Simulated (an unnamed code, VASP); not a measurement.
## One calculation of NbCuS2, two programs

```
Cu Nb S
1.0
     1.83799    1.06117    6.67262
    -1.83799    1.06117    6.67262
     0.00000   -2.12233    6.67262
Cu Nb S
1 1 2
Direct
  0.50000 0.50000 0.50000
  0.00000 0.00000 0.00000
  0.26670 0.26670 0.26670
  0.73330 0.73330 0.73330
```

Alike in both runs: task single point; functional PBE; k mesh 6 × 6 × 6; occupations gaussian, width 0.05 eV; collinear spin; Hubbard terms Nb d U = 8.0 eV.

|  | VASP | unnamed code |
| --- | --- | --- |
| version | VASP 6.6.1 | unnamed code |
| potentials or method | VASP PAW PBE potentials, release 64 (Cu_sv_GW, Nb_sv, S) | scalar-relativistic, plane waves, PAW |
| plane-wave cutoff (eV) | 820 | 420 |
| valence electrons in the cell | 44 | 44 |

|  | VASP | unnamed code | unnamed code less VASP |
| --- | --- | --- | --- |
| gap on the k mesh at the Fermi level (eV) | none | none | - |
| pressure (GPa) | 3.3 | 7.0 | +3.70 |
| traceless stress, the component that is largest in VASP (GPa) | 0.67 | -5.53 | -6.202 |
| rms of the force components (eV/Å) | 1.060 | 1.175 | +0.1158 |
| net moment per atom (μB) | 0.50 | 0.50 | 0.000 |
| size of the moment on the site where the two differ most (μB) | 1.42 | 1.67 | +0.244 |

Site moments also hang on the region over which each program counts them. The programs project onto different local orbitals, so the same U acts differently, and such runs can settle in different states. Atom by atom the forces differ by 0.116 eV/Å (rms over components). A gap of «none» marks a metal or a gap that the smearing closes. The unnamed code's warnings: filled band counts differ across k points.

Cost of the runs:

|  | VASP | unnamed code |
| --- | --- | --- |
| wall time | not given | 19 s |
| run on | 1 core | 2 threads |
| processor | Intel Xeon 6975P-C (Granite Rapids) | Arm Neoverse N1 |
| launch command | `mpirun -np 1 vasp_std > vasp.out` | `dft run input.yaml --threads 2 --pin off --max-ram 3072MiB --backend cpu --events-out ev --progress --plain --runs-dir out` |

Each time is that of a single run on a shared host, so it is rough. A run may also have computed things that aren't shown. The unnamed code was a development build. These times show the scale of the cost.
